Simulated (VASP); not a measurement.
# Co (Fm-3m) in VASP: a series of runs

Co is run at these levels: PBEsol; tasks: single point.

Everything below comes from runs of VASP 6.6.1. Logs are shortened: lines on timing, memory, paths and dates and some standing lists are left out, and cuts for length are marked.

## (1) The cell of the first run

Symmetry: Fm-3m, No. 225, cubic system. The conventional cell has a = 3.409 Å, b = 3.409 Å, c = 3.409 Å, α = 90.00°, β = 90.00°, γ = 90.00°. Within 3.2 Å of Co (site symmetry m-3m) lie 12 Co at 2.41 Å.

This isn't the form of Co at room conditions, which is hcp.

## (2) Single point, PBEsol

INCAR reads:

```
ALGO     = Normal         # electronic algorithm
EDIFF    = 1E-6           # SCF threshold, eV
ENCUT    = 690            # plane-wave cutoff, eV
GGA      = PS             # functional
GGA_COMPAT= F            
ISIF     = 2              # what is computed and relaxed
ISMEAR   = -1             # smearing method
LASPH    = T              # aspherical terms in the spheres
LCHARG   = F              # write CHGCAR
LREAL    = F              # projectors in reciprocal space
LWAVE    = F              # write WAVECAR
NBANDS   = 14             # bands
NELM     = 120            # most SCF steps
PREC     = Accurate       # precision mode
SIGMA    = 0.1            # smearing width, eV
```

KPOINTS reads:

```
k-points
0
Gamma
  15 15 15
```

POSCAR reads:

```
Co
1.0
    0.0000000000      1.7046286775      1.7046286775
    1.7046286775      0.0000000000      1.7046286775
    1.7046286775      1.7046286775      0.0000000000
Co
1
Direct
    0.0000000000      0.0000000000      0.0000000000
```

Potentials or basis: VASP PAW PBE potentials, release 64 (Co_sv).

Run with:

```console
> cat potpaw_PBE.64/Co_sv/POTCAR > POTCAR
> mpirun -np 1 vasp_std > vasp.out
```

OUTCAR:

```text
EDIFF = 1E-6
   ENCUT = 690
   GGA = PS
   ISIF = 2
   ISMEAR = -1
   LASPH = T
   LREAL = F
   NELM = 120
   PREC = Accurate

 ion  position               nearest neighbor table
   1  0.000  0.000  0.000-

  LATTYP: Found a face centered cubic cell.
 ALAT       =     3.4092573550

  Lattice vectors:

 A1 = (   0.0000000000,   1.7046286775,   1.7046286775)
 A2 = (   1.7046286775,   0.0000000000,   1.7046286775)
 A3 = (   1.7046286775,   1.7046286775,   0.0000000000)

Analysis of symmetry for initial positions (statically):
=====================================================================
 Subroutine PRICEL returns:
 Original cell was already a primitive cell.

 Routine SETGRP: Setting up the symmetry group for a
 face centered cubic supercell.

 Subroutine GETGRP returns: Found 48 space group operations
 (whereof 48 operations were pure point group operations)
 out of a pool of 48 trial point group operations.

The static configuration has the point symmetry O_h .

Analysis of symmetry for dynamics (positions and initial velocities):
=====================================================================
 Subroutine PRICEL returns:
 Original cell was already a primitive cell.

 Routine SETGRP: Setting up the symmetry group for a
 face centered cubic supercell.

 Subroutine GETGRP returns: Found 48 space group operations
 (whereof 48 operations were pure point group operations)
 out of a pool of 48 trial point group operations.

The dynamic configuration has the point symmetry O_h .

 Subroutine INISYM returns: Found 48 space group operations
 (whereof 48 operations are pure point group operations),
 and found     1 'primitive' translations

----------------------------------------------------------------------------------------

                                     Primitive cell

  volume of cell :       9.9065

  direct lattice vectors                    reciprocal lattice vectors
     0.000000000  1.704628677  1.704628677    -0.293319012  0.293319012  0.293319012
     1.704628677  0.000000000  1.704628677     0.293319012 -0.293319012  0.293319012
     1.704628677  1.704628677  0.000000000     0.293319012  0.293319012 -0.293319012

  length of vectors
     2.410708995  2.410708995  2.410708995     0.508043432  0.508043432  0.508043432

  position of ions in fractional coordinates (direct lattice)
     0.000000000  0.000000000  0.000000000

  ion indices of the primitive-cell ions
   primitive index   ion index
                 1           1
[... 74 lines left out ...]
   EDIFFG = 0.1E-04   stopping-criterion for IOM
   NSW    =      0    number of steps for IOM
   IBRION =     -1    ionic relax: 0-MD 1-quasi-New 2-CG
   NFREE  =      0    steps in history (QN), initial steepest desc. (CG)
   ISIF   =      2    stress and relaxation
   ISYM   =      2    0-nonsym 1-usesym 2-fastsym
   POTIM  = 0.5000    time-step for ionic-motion
   TEBEG  =    0.0;   TEEND  =   0.0 temperature during run
   PSTRESS=    0.0 pullay stress
   NELECT =      17.0000    total number of electrons
   NUPDOWN=      -1.0000    fix difference up-down
   EMIN   =  10.00;   EMAX   =-10.00  energy-range for DOS
   EFERMI =   0.00;   METHOD = LEGACY
   ISMEAR =    -1;   SIGMA  =   0.10  broadening in eV -4-tet -1-fermi 0-gaus
   EFERMI_NEDOS =   21; number of points for ismear=-14 and -15
   IALGO  =     38    algorithm
   IMIX   =      4    mixing-type and parameters
     AMIX     =   0.40;   BMIX     =  1.00
     AMIX_MAG =   1.60;   BMIX_MAG =  1.00
  volume/ion in A,a.u.               =       9.91        66.85
  Fermi-wavevector in a.u.,A,eV,Ry     =   1.959979  3.703823 52.267005  3.841516
  Thomas-Fermi vector in A             =   2.985242
   LORBIT       =      0    0 simple, 1 ext, 2 COOP (PROOUT), +10 PAW based schemes
   GGA     = PS    functional components
   LHFCALC =     F    Hartree Fock is set to
   AEXX    =    0.0000 exact exchange contribution
   IVDW    =     0    specifies the selected vdW correction
   LEPSILON=     F    determine dielectric tensor
   LRPA    =     F    only Hartree local field effects (RPA)
 non-spin polarized calculation
  energy-cutoff  :      690.00
  volume of cell :        9.91
 maximum number of plane-waves:       420
 NGX is ok and might be reduce to    24
   NGX = 11   NGY = 11   NGZ = 11

 number of electron      16.9999988 magnetization

 Free energy of the ion-electron system (eV)
  ---------------------------------------------------
  ext. energy  EPLUGINS =         0.00000000
  ---------------------------------------------------
  free energy    TOTEN  =        -7.69959658 eV

  energy without entropy =       -7.62993215  energy(sigma->0) =       -7.66476437

 E-fermi :  13.2626     XC(G=0): -14.7035

 val. band max:       13.2421198429   @ k =   0.3333   0.0667   0.0000
 cond. band min:      13.2685400099   @ k =  -0.3333   0.3333   0.0000
 fundamental gap:      0.0264201670
 Fermi energy:        13.2626188197

 k-point     1 :       0.0000    0.0000    0.0000
  band No.  band energies     occupation
      1     -81.6588      2.00000
      2     -44.8000      2.00000
      3     -44.8000      2.00000
      4     -44.8000      2.00000
      5       3.7709      2.00000
      6      11.2032      2.00000
      7      11.2032      2.00000
      8      11.2032      2.00000
      9      12.6733      1.99450
     10      12.6733      1.99450
     11      36.8654      0.00000
     12      42.1079      0.00000
     13      42.1079      0.00000
     14      42.1079      0.00000
[... 377 lines left out ...]
      1     -81.6290      2.00000
      2     -44.9292      2.00000
      3     -44.8420      2.00000
      4     -44.8379      2.00000
      5       5.3894      2.00000
      6      10.5475      2.00000
      7      11.6558      2.00000
      8      11.7059      2.00000
      9      12.1945      1.99995
     10      12.9093      1.94325
     11      34.2819      0.00000
     12      36.7460      0.00000
     13      37.2743      0.00000
     14      39.3294      0.00000

 [... further k-points ...]
[... 5 lines left out ...]
  --------------------------------------------------------------------------------------
  -------------------------------------------------------------------------------------
  Total       -0.0840316     -0.0840316     -0.0840316      0.0000000      0.0000000      0.0000000
  in kB      -13.5904500    -13.5904500    -13.5904500      0.0000000      0.0000000      0.0000000
  external PRESSURE =     -13.5904500 kB  Pullay stress =       0.0000000 kB

 VOLUME and BASIS-vectors are now :
 -----------------------------------------------------------------------------
  energy-cutoff  :      690.00
  volume of cell :        9.91
      direct lattice vectors                 reciprocal lattice vectors
     0.000000000  1.704628677  1.704628677    -0.293319012  0.293319012  0.293319012
     1.704628677  0.000000000  1.704628677     0.293319012 -0.293319012  0.293319012
     1.704628677  1.704628677  0.000000000     0.293319012  0.293319012 -0.293319012

 POSITION                                       TOTAL-FORCE (eV/Angst)
 -----------------------------------------------------------------------------------
      0.00000      0.00000      0.00000         0.000000     -0.000000      0.000000
 -----------------------------------------------------------------------------------
    total drift:                               -0.000000     -0.000000     -0.000000

  FREE ENERGIE OF THE ION-ELECTRON SYSTEM (eV)
  ---------------------------------------------------
  free  energy   TOTEN  =        -7.6995965838 eV

  energy  without entropy=       -7.6299321470  energy(sigma->0) =       -7.66476437
```

stdout:

```text
POSCAR found type information on POSCAR Co
 POSCAR found :  1 types and       1 ions
 scaLAPACK will be used
 -----------------------------------------------------------------------------
|                                                                             |
|                                                                             |
|     You enforced a specific xc type in the INCAR file but a different       |
|     I HOPE YOU KNOW WHAT YOU ARE DOING!                                     |
|                                                                             |
 -----------------------------------------------------------------------------

 LDA part: xc-table for (Slater+PW92), standard interpolation
 POSCAR, INCAR and KPOINTS ok, starting setup
 FFT: planning ... GRIDC
 FFT: planning ... GRID_SOFT
 FFT: planning ... GRID
 WAVECAR not read
 entering main loop
```

Wall time 20 s (1 thread of AMD EPYC 9R45 (Zen 5), shared host); peak memory 0.12 GiB.

What came out:

| Quantity | Value |
| --- | --- |
| Free energy | -7.6996 eV |
| Pressure | -1.4 GPa |
| Band gap on the k mesh | zero (an odd number of electrons rules out a gap without spin polarisation) |

Caveat: the PAW data sets were made with another functional, which shifts forces and pressure a little; the run has no spin polarisation.

## (3) Single point, PBEsol (9.91 Å³/atom)

INCAR reads:

```
SYSTEM = Co
  PREC = Accurate
  ENCUT = 690
  EDIFF = 1E-6
  ISMEAR = -1
  SIGMA = 0.1
  LREAL = .FALSE.
  LASPH = .TRUE.
  NELM = 120
  ALGO = Normal
  ISIF = 2
  LWAVE = .FALSE.
  LCHARG = .FALSE.
  GGA = PS
  NBANDS = 14
  GGA_COMPAT = .FALSE.
```

KPOINTS reads:

```
Automatic mesh
0
G
  18 18 18
  0 0 0
```

POSCAR is that of step 2.

Potentials or basis: VASP PAW PBE potentials, release 64 (Co_sv).

Run with:

```console
> cat potpaw_PBE.64/Co_sv/POTCAR > POTCAR
> mpirun -np 1 vasp_std > vasp.out
```

Run time: 17 s. Hardware: 1 thread of Intel Xeon 6975P-C (Granite Rapids), shared host; peak memory 0.16 GiB.

The run converged. Its results:

- Free energy: -7.6994 eV
- Pressure: -1.3 GPa
- Band gap on the k mesh: zero (an odd number of electrons rules out a gap without spin polarisation)

Levels at points of the mesh, in eV from the Fermi level:
```tsv
k point	band 4	band 5	band 6	band 7	band 8	band 9	band 10	band 11	band 12	band 13
(0.00, 0.00, 0.00)	-58.06	-9.50	-2.06	-2.06	-2.06	-0.59	-0.59	23.60	28.84	28.84
(0.50, 0.00, 0.00)	-58.13	-5.18	-2.13	-2.13	-0.30	0.38	0.38	7.50	22.19	26.61
(0.50, 0.50, 0.00)	-58.23	-5.16	-4.46	0.37	0.62	0.62	2.75	11.07	15.94	15.94
```

Caveat: the PAW data sets were made with another functional, which shifts forces and pressure a little; the run has no spin polarisation. Spin polarisation is off, so any magnetic state and its effect on volume and gap are missing.

The gap in the log of VASP goes by the Fermi energy; the results here count the filled bands.